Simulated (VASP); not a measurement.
# ZrICl (P-6m2) in VASP: further runs

Runs on ZrICl. Level: PBE. Tasks: single point.

All numbers are computed with VASP 6.6.1; they aren't measurements. Logs are shortened: lines on timing, memory, paths and dates and some standing lists are left out, and cuts for length are marked.

**1. The cell of the first run**

The structure is hexagonal, space group P-6m2 (No. 187). Conventional cell: a = 4.745 Å, b = 4.745 Å, c = 5.416 Å, α = 90.00°, β = 90.00°, γ = 120.00°. Within 3.6 Å of Zr (site symmetry -6m2) lie 3 Cl at 2.74 Å. Within 5.1 Å of I (site symmetry -6m2) lie 6 Zr at 3.85 Å and 6 Cl at 3.85 Å and 6 I at 4.74 Å. Cl (site symmetry -6m2) has 3 Zr at 2.74 Å within 3.6 Å.

The cell was generated, and may not be a known phase.

**2. Single point, PBE**

INCAR

```
PREC = Accurate
ENCUT = 500
EDIFF = 1E-6
ISMEAR = 0
SIGMA = 0.1
LREAL = F
LASPH = T
NELM = 120
ALGO = Normal
ISIF = 2
LWAVE = F
LCHARG = T
GGA = PE
LELF = T
LVHAR = T
NBANDS = 20
GGA_COMPAT = F
```

KPOINTS

```
Automatic mesh
0
Gamma
  6 6 4
```

POSCAR

```
ZrICl
1.0
    4.7449116600      0.0000000000      0.0000000000
   -2.3724558300      4.1092140300      0.0000000000
    0.0000000000      0.0000000000      5.4158161900
Zr I Cl
1 1 1
Direct
    0.6666666700      0.3333333300      0.5000000000
    0.0000000000      0.0000000000      0.0000000000
    0.3333333300      0.6666666700      0.5000000000
```

Potentials or basis: VASP PAW PBE potentials, release 64 (Zr_sv, I, Cl).

Run with:

```console
$ cat potpaw_PBE.64/Zr_sv/POTCAR potpaw_PBE.64/I/POTCAR potpaw_PBE.64/Cl/POTCAR > POTCAR
$ mpirun -np 1 vasp_std > vasp.out
```

OUTCAR:

```text
PREC = Accurate
   ENCUT = 500
   EDIFF = 1E-6
   ISMEAR = 0
   LREAL = F
   LASPH = T
   NELM = 120
   ISIF = 2
   GGA = PE

 ion  position               nearest neighbor table
   1  0.667  0.333  0.500-   3 2.74   3 2.74   3 2.74
   2  0.000  0.000  0.000-
   3  0.333  0.667  0.500-   1 2.74   1 2.74   1 2.74

  LATTYP: Found a hexagonal cell.
 ALAT       =     4.7449116600
 C/A-ratio  =     1.1413945249

  Lattice vectors:

 A1 = (   4.7449116600,   0.0000000000,   0.0000000000)
 A2 = (  -2.3724558300,   4.1092140300,   0.0000000000)
 A3 = (   0.0000000000,   0.0000000000,   5.4158161900)

Analysis of symmetry for initial positions (statically):
=====================================================================
 Subroutine PRICEL returns:
 Original cell was already a primitive cell.

 Routine SETGRP: Setting up the symmetry group for a
 hexagonal supercell.

 Subroutine GETGRP returns: Found 12 space group operations
 (whereof 12 operations were pure point group operations)
 out of a pool of 24 trial point group operations.

The static configuration has the point symmetry D_3h.

Analysis of symmetry for dynamics (positions and initial velocities):
=====================================================================
 Subroutine PRICEL returns:
 Original cell was already a primitive cell.

 Routine SETGRP: Setting up the symmetry group for a
 hexagonal supercell.

 Subroutine GETGRP returns: Found 12 space group operations
 (whereof 12 operations were pure point group operations)
 out of a pool of 24 trial point group operations.

The dynamic configuration has the point symmetry D_3h.

 Subroutine INISYM returns: Found 12 space group operations
 (whereof 12 operations are pure point group operations),
 and found     1 'primitive' translations

----------------------------------------------------------------------------------------

                                     Primitive cell

  volume of cell :     105.5968

  direct lattice vectors                    reciprocal lattice vectors
     4.744911660  0.000000000  0.000000000     0.210752080  0.121677770  0.000000000
    -2.372455830  4.109214030  0.000000000     0.000000000  0.243355540  0.000000000
     0.000000000  0.000000000  5.415816190     0.000000000  0.000000000  0.184644376

  length of vectors
     4.744911660  4.744911655  5.415816190     0.243355540  0.243355540  0.184644376

  position of ions in fractional coordinates (direct lattice)
     0.666666670  0.333333330  0.500000000
     0.000000000  0.000000000  0.000000000
     0.333333330  0.666666670  0.500000000

  ion indices of the primitive-cell ions
   primitive index   ion index
                 1           1
                 2           2
                 3           3

----------------------------------------------------------------------------------------

 KPOINTS: Automatic mesh

Automatic generation of k-mesh.
 Grid dimensions read from file:
 generate k-points for:    6    6    4

 Generating k-lattice:

  Cartesian coordinates                     Fractional coordinates (reciprocal lattice)
     0.035125347  0.020279628  0.000000000     0.166666667  0.000000000  0.000000000
     0.000000000  0.040559257  0.000000000     0.000000000  0.166666667  0.000000000
     0.000000000  0.000000000  0.046161094     0.000000000  0.000000000  0.250000000

  Length of vectors
     0.040559257  0.040559257  0.046161094

  Shift w.r.t. Gamma in fractional coordinates (k-lattice)
     0.000000000  0.000000000  0.000000000

 Subroutine IBZKPT returns following result:
 ===========================================

 Found     21 irreducible k-points:

 Following reciprocal coordinates:
            Coordinates               Weight
  0.000000  0.000000  0.000000      1.000000
  0.166667  0.000000  0.000000      6.000000
  0.333333 -0.000000  0.000000      6.000000
  0.500000  0.000000  0.000000      3.000000
  0.166667  0.166667  0.000000      6.000000
  0.333333  0.166667  0.000000     12.000000
[... 13 lines left out ...]
  0.333333  0.166667  0.500000     12.000000
  0.333333  0.333333  0.500000      2.000000
   k-points           NKPTS =     21   k-points in BZ     NKDIM =     21   number of bands    NBANDS=     20
   number of dos      NEDOS =    301   number of ions     NIONS =      3
   total plane-waves  NPLWV =  51840
   dimension x,y,z NGX =    36 NGY =   36 NGZ =   40
   dimension x,y,z NGXF=    72 NGYF=   72 NGZF=   80
   ions per type =               1   1   1
   NGX,Y,Z   is equivalent  to a cutoff of  12.61, 12.61, 12.28 a.u.
   NGXF,Y,Z  is equivalent  to a cutoff of  25.23, 25.23, 24.56 a.u.
 SYSTEM =  unknown system
   PREC   = accura    normal or accurate (medium, high low for compatibility)
   ISTART =      0    job   : 0-new  1-cont  2-samecut
   ICHARG =      2    charge: 1-file 2-atom 10-const
   ISPIN  =      1    spin polarized calculation?
   LNONCOLLINEAR =      F non collinear calculations
   LSORBIT =      F    spin-orbit coupling
   LASPH  =      T    aspherical Exc in radial PAW
   ENCUT  =  500.0 eV  36.75 Ry    6.06 a.u.   8.65  8.65  9.87*2*pi/ulx,y,z
   NELM   =    120;   NELMIN=  2; NELMDL= -5     # of ELM steps
   EDIFF  = 0.1E-05   stopping-criterion for ELM
   LREAL  =      F    real-space projection
   EDIFFG = 0.1E-04   stopping-criterion for IOM
   NSW    =      0    number of steps for IOM
   IBRION =     -1    ionic relax: 0-MD 1-quasi-New 2-CG
   NFREE  =      0    steps in history (QN), initial steepest desc. (CG)
   ISIF   =      2    stress and relaxation
   ISYM   =      2    0-nonsym 1-usesym 2-fastsym
   POTIM  = 0.5000    time-step for ionic-motion
   TEBEG  =    0.0;   TEEND  =   0.0 temperature during run
   PSTRESS=    0.0 pullay stress
   NELECT =      26.0000    total number of electrons
   NUPDOWN=      -1.0000    fix difference up-down
   EMIN   =  10.00;   EMAX   =-10.00  energy-range for DOS
   EFERMI =   0.00;   METHOD = LEGACY
   ISMEAR =     0;   SIGMA  =   0.10  broadening in eV -4-tet -1-fermi 0-gaus
   EFERMI_NEDOS =   21; number of points for ismear=-14 and -15
   IALGO  =     38    algorithm
   IMIX   =      4    mixing-type and parameters
     AMIX     =   0.40;   BMIX     =  1.00
     AMIX_MAG =   1.60;   BMIX_MAG =  1.00
  volume/ion in A,a.u.               =      35.20       237.53
  Fermi-wavevector in a.u.,A,eV,Ry     =   1.026083  1.939015 14.324834  1.052846
  Thomas-Fermi vector in A             =   2.159957
   LORBIT       =      0    0 simple, 1 ext, 2 COOP (PROOUT), +10 PAW based schemes
   GGA     = PE    functional components
   LHFCALC =     F    Hartree Fock is set to
   AEXX    =    0.0000 exact exchange contribution
   IVDW    =     0    specifies the selected vdW correction
   LEPSILON=     F    determine dielectric tensor
   LRPA    =     F    only Hartree local field effects (RPA)
 non-spin polarized calculation
 Gauss-broadening in eV      SIGMA  =   0.10
  energy-cutoff  :      500.00
  volume of cell :      105.60
 maximum number of plane-waves:      2732
 NGX is ok and might be reduce to    36

 number of electron      26.0000001 magnetization

 Free energy of the ion-electron system (eV)
  ---------------------------------------------------
  ext. energy  EPLUGINS =         0.00000000
  ---------------------------------------------------
  free energy    TOTEN  =       -12.50968701 eV

  energy without entropy =      -12.45863261  energy(sigma->0) =      -12.48415981

 E-fermi :   4.7250     XC(G=0):  -8.4133

 val. band max:        4.7177837617   @ k =   0.1667   0.1667   0.0000
 cond. band min:       4.7286026806   @ k =   0.0000   0.0000   0.0000
 fundamental gap:      0.0108189189
 Fermi energy:         4.7249662563

 k-point     1 :       0.0000    0.0000    0.0000
  band No.  band energies     occupation
      1     -46.1555      2.00000
      2     -24.1517      2.00000
      3     -24.1517      2.00000
      4     -24.1362      2.00000
      5     -12.7525      2.00000
      6      -8.5058      2.00000
[... 12 lines left out ...]
     19       9.2036      0.00000
     20      10.0371      0.00000

 k-point     2 :       0.1667    0.0000    0.0000
  band No.  band energies     occupation
      1     -46.1554      2.00000
      2     -24.1576      2.00000
      3     -24.1527      2.00000
      4     -24.1359      2.00000
      5     -12.7194      2.00000
      6      -8.4858      2.00000
[... 12 lines left out ...]
     19       9.2498      0.00000
     20       9.7043      0.00000

 k-point     3 :       0.3333   -0.0000    0.0000
  band No.  band energies     occupation
      1     -46.1551      2.00000
      2     -24.1691      2.00000
      3     -24.1547      2.00000
      4     -24.1353      2.00000
      5     -12.6533      2.00000
      6      -8.4424      2.00000
[... 12 lines left out ...]
     19       8.9789      0.00000
     20       9.2234      0.00000

 k-point     4 :       0.5000    0.0000    0.0000
  band No.  band energies     occupation
      1     -46.1550      2.00000
      2     -24.1749      2.00000
      3     -24.1557      2.00000
      4     -24.1350      2.00000
      5     -12.6202      2.00000
      6      -8.4188      2.00000
[... 12 lines left out ...]
     19       8.5179      0.00000
     20       8.6709      0.00000

 k-point     5 :       0.1667    0.1667    0.0000
  band No.  band energies     occupation
      1     -46.1552      2.00000
      2     -24.1655      2.00000
      3     -24.1549      2.00000
      4     -24.1354      2.00000
      5     -12.6698      2.00000
      6      -8.4533      2.00000
[... 12 lines left out ...]
     19       9.2688      0.00000
     20       9.5002      0.00000
[... 284 lines left out ...]
      6      -8.3981      2.00000
[... 12 lines left out ...]
     19       8.1132      0.00000
     20      10.5664      0.00000

 k-point    19 :       0.1667    0.1667    0.5000
  band No.  band energies     occupation
      1     -46.1552      2.00000
      2     -24.1654      2.00000
      3     -24.1549      2.00000
      4     -24.1363      2.00000
      5     -12.6617      2.00000
      6      -8.4490      2.00000
[... 12 lines left out ...]
     19       8.0869      0.00000
     20      10.2114      0.00000

 k-point    20 :       0.3333    0.1667    0.5000
  band No.  band energies     occupation
      1     -46.1550      2.00000
      2     -24.1728      2.00000
      3     -24.1575      2.00000
      4     -24.1358      2.00000
      5     -12.6157      2.00000
      6      -8.3981      2.00000
[... 12 lines left out ...]
     19       8.4762      0.00000
     20       9.7038      0.00000

 k-point    21 :       0.3333    0.3333    0.5000
  band No.  band energies     occupation
      1     -46.1550      2.00000
      2     -24.1733      2.00000
      3     -24.1604      2.00000
      4     -24.1356      2.00000
      5     -12.6005      2.00000
      6      -8.3808      2.00000
[... 12 lines left out ...]
     19       8.8320      0.00000
     20       8.9886      0.00000

------------------------ aborting loop because EDIFF is reached ----------------------------------------

  FORCE on cell =-STRESS in cart. coord.  units (eV):
  Direction    XX          YY          ZZ          XY          YZ          ZX
  --------------------------------------------------------------------------------------
  -------------------------------------------------------------------------------------
  Total       -5.3443518     -5.3443518     -3.0117718      0.0000000     -0.0000000      0.0000000
  in kB      -81.0876685    -81.0876683    -45.6963834      0.0000000     -0.0000000      0.0000000
  external PRESSURE =     -69.2905734 kB  Pullay stress =       0.0000000 kB

 VOLUME and BASIS-vectors are now :
 -----------------------------------------------------------------------------
  energy-cutoff  :      500.00
  volume of cell :      105.60
      direct lattice vectors                 reciprocal lattice vectors
     4.744911660  0.000000000  0.000000000     0.210752080  0.121677770  0.000000000
    -2.372455830  4.109214030  0.000000000     0.000000000  0.243355540  0.000000000
     0.000000000  0.000000000  5.415816190     0.000000000  0.000000000  0.184644376

 POSITION                                       TOTAL-FORCE (eV/Angst)
 -----------------------------------------------------------------------------------
      2.37246      1.36974      2.70791         0.000000     -0.000000      0.000000
      0.00000      0.00000      0.00000        -0.000000      0.000000      0.000000
     -0.00000      2.73948      2.70791        -0.000000      0.000000      0.000000
 -----------------------------------------------------------------------------------
    total drift:                               -0.000020      0.000012      0.000000

  FREE ENERGIE OF THE ION-ELECTRON SYSTEM (eV)
  ---------------------------------------------------
  free  energy   TOTEN  =       -12.5096870117 eV

  energy  without entropy=      -12.4586326132  energy(sigma->0) =      -12.48415981
```

Run time: 37 s. Hardware: 1 thread of Intel Xeon 8481C, shared host; peak memory 0.24 GiB.

What came out:

* Free energy: -12.5097 eV
* Pressure: -6.9 GPa
* Band gap on the k mesh: zero (bands 13 and 14 overlap by 0.43 eV)

Stress tensor (GPa, compression positive):
```
-8.11  0.00  0.00
 0.00 -8.11  0.00
 0.00  0.00 -4.57
```

Levels at points of the mesh, in eV from the Fermi level:
| k point | band 11 | band 12 | band 13 | band 14 | band 15 | band 16 |
| --- | --- | --- | --- | --- | --- | --- |
| (0.00, 0.00, 0.00) | -2.55 | -2.55 | -0.45 | -0.06 | 0.00 | 0.00 |
| (0.50, 0.00, 0.00) | -3.32 | -2.79 | -0.44 | -0.23 | 0.33 | 0.59 |
| (0.00, 0.00, 0.50) | -2.67 | -2.67 | 0.08 | 0.08 | 0.11 | 1.54 |
| (0.50, 0.00, 0.50) | -3.28 | -3.11 | 0.06 | 0.33 | 0.37 | 0.37 |

Caveat: the cell stands under tension; spin-orbit coupling is left out, which moves the levels of the heavy elements.

**3. Single point, PBE, collinear spin**

This run uses another cell than the first one, of 27.24 Å³/atom.

INCAR

```
PREC     = Accurate       # precision mode
ENCUT    = 500            # plane-wave cutoff, eV
EDIFF    = 1E-6           # SCF threshold, eV
ISMEAR   = 0              # smearing method
SIGMA    = 0.1            # smearing width, eV
LREAL    = F              # projectors in reciprocal space
LASPH    = T              # aspherical terms in the spheres
NELM     = 200            # most SCF steps
ALGO     = Normal         # electronic algorithm
ISIF     = 2              # what is computed and relaxed
LWAVE    = F              # write WAVECAR
LCHARG   = F              # write CHGCAR
ISPIN    = 2              # spin polarisation
MAGMOM   = 1 0 0          # initial moments
LORBIT   = 11             # projections on sites
LMAXMIX  = 4              # l up to which the mixer works
GGA      = PE             # functional
NBANDS   = 24             # bands
GGA_COMPAT= F
```

KPOINTS

```
regular mesh
0
Gamma
  6 6 4
```

POSCAR

```
ZrICl
1.0
    4.3602919765      0.0000000000      0.0000000000
   -2.1801459883      3.7761236196      0.0000000000
    0.0000000000      0.0000000000      4.9632758178
Zr I Cl
1 1 1
Direct
    0.6666666667      0.3333333333      0.5000000000
    0.0000000000      0.0000000000      0.0000000000
    0.3333333333      0.6666666667      0.5000000000
```

Potentials or basis: VASP PAW PBE potentials, release 64 (Zr_sv, I, Cl).

Run with:

```console
$ cat potpaw_PBE.64/Zr_sv/POTCAR potpaw_PBE.64/I/POTCAR potpaw_PBE.64/Cl/POTCAR > POTCAR
$ mpirun -np 1 vasp_std > vasp.out
```

OUTCAR:

```text
PREC = Accurate
   ENCUT = 500
   EDIFF = 1E-6
   ISMEAR = 0
   LREAL = F
   LASPH = T
   NELM = 200
   ISIF = 2
   ISPIN = 2
   LORBIT = 11
   GGA = PE

 ion  position               nearest neighbor table
   1  0.667  0.333  0.500-   3 2.52   3 2.52   3 2.52   2 3.53   2 3.53   2 3.53   2 3.53   2 3.53
                             2 3.53
   2  0.000  0.000  0.000-   1 3.53   1 3.53   1 3.53   1 3.53   1 3.53   1 3.53
   3  0.333  0.667  0.500-   1 2.52   1 2.52   1 2.52

  LATTYP: Found a hexagonal cell.
 ALAT       =     4.3602919765
 C/A-ratio  =     1.1382897853

  Lattice vectors:

 A1 = (   4.3602919765,   0.0000000000,   0.0000000000)
 A2 = (  -2.1801459883,   3.7761236196,   0.0000000000)
 A3 = (   0.0000000000,   0.0000000000,   4.9632758178)

Analysis of symmetry for initial positions (statically):
=====================================================================
 Subroutine PRICEL returns:
 Original cell was already a primitive cell.

[... 1327 lines left out ...]

------------------------ aborting loop because EDIFF is reached ----------------------------------------

  FORCE on cell =-STRESS in cart. coord.  units (eV):
  Direction    XX          YY          ZZ          XY          YZ          ZX
  --------------------------------------------------------------------------------------
  -------------------------------------------------------------------------------------
  Total        0.6892092      0.6892092      0.3025043     -0.0000000      0.0000000      0.0000000
  in kB       13.5123671     13.5123671      5.9307818     -0.0000000      0.0000000      0.0000000
  external PRESSURE =      10.9851720 kB  Pullay stress =       0.0000000 kB

 VOLUME and BASIS-vectors are now :
 -----------------------------------------------------------------------------
  energy-cutoff  :      500.00
  volume of cell :       81.72
      direct lattice vectors                 reciprocal lattice vectors
     4.360291977  0.000000000  0.000000000     0.229342440  0.132410919  0.000000000
    -2.180145988  3.776123620  0.000000000     0.000000000  0.264821839  0.000000000
     0.000000000  0.000000000  4.963275818     0.000000000  0.000000000  0.201479836

 POSITION                                       TOTAL-FORCE (eV/Angst)
 -----------------------------------------------------------------------------------
      2.18015      1.25871      2.48164        -0.000000      0.000000      0.000000
      0.00000      0.00000      0.00000         0.000000      0.000000      0.000000
     -0.00000      2.51742      2.48164        -0.000000     -0.000000      0.000000
 -----------------------------------------------------------------------------------
    total drift:                               -0.000000      0.000000      0.000000

  FREE ENERGIE OF THE ION-ELECTRON SYSTEM (eV)
  ---------------------------------------------------
  free  energy   TOTEN  =       -13.3139135269 eV

  energy  without entropy=      -13.2997874876  energy(sigma->0) =      -13.30685051

 total charge

# of ion       s       p       d       tot
------------------------------------------
    1        2.111   5.934   1.701   9.746
    2        1.522   2.732   0.024   4.278
    3        1.598   3.560   0.000   5.158
--------------------------------------------------
tot          5.231  12.225   1.725  19.181

 magnetization (x)

# of ion       s       p       d       tot
------------------------------------------
    1        0.031   0.007   0.977   1.015
    2        0.010  -0.035   0.013  -0.012
    3       -0.000  -0.028   0.000  -0.028
--------------------------------------------------
tot          0.041  -0.055   0.990   0.975
```

stdout:

```text
POSCAR found type information on POSCAR ZrI Cl
 POSCAR found :  3 types and       3 ions
 scaLAPACK will be used
 LDA part: xc-table for (Slater+PW92), standard interpolation
 POSCAR, INCAR and KPOINTS ok, starting setup
 FFT: planning ... GRIDC
 FFT: planning ... GRID_SOFT
 FFT: planning ... GRID
 WAVECAR not read
 entering main loop
```

Wall time 1.7 min (1 thread of Intel Xeon (Emerald Rapids), shared host); peak memory 0.25 GiB.

Results:

| Item | Value |
| --- | --- |
| Free energy | -13.3139 eV |
| Pressure | 1.1 GPa |
| Net moment | 1.55 μB per cell |
| Site moments | Zr +1.01; I -0.01; Cl -0.03 μB |
| Valence electrons inside the program's atomic spheres | Zr 9.75; I 4.28; Cl 5.16 |

Caveat: spin-orbit coupling is left out, which moves the levels of the heavy elements.

The gap in the log of VASP goes by the Fermi energy; the results here count the filled bands.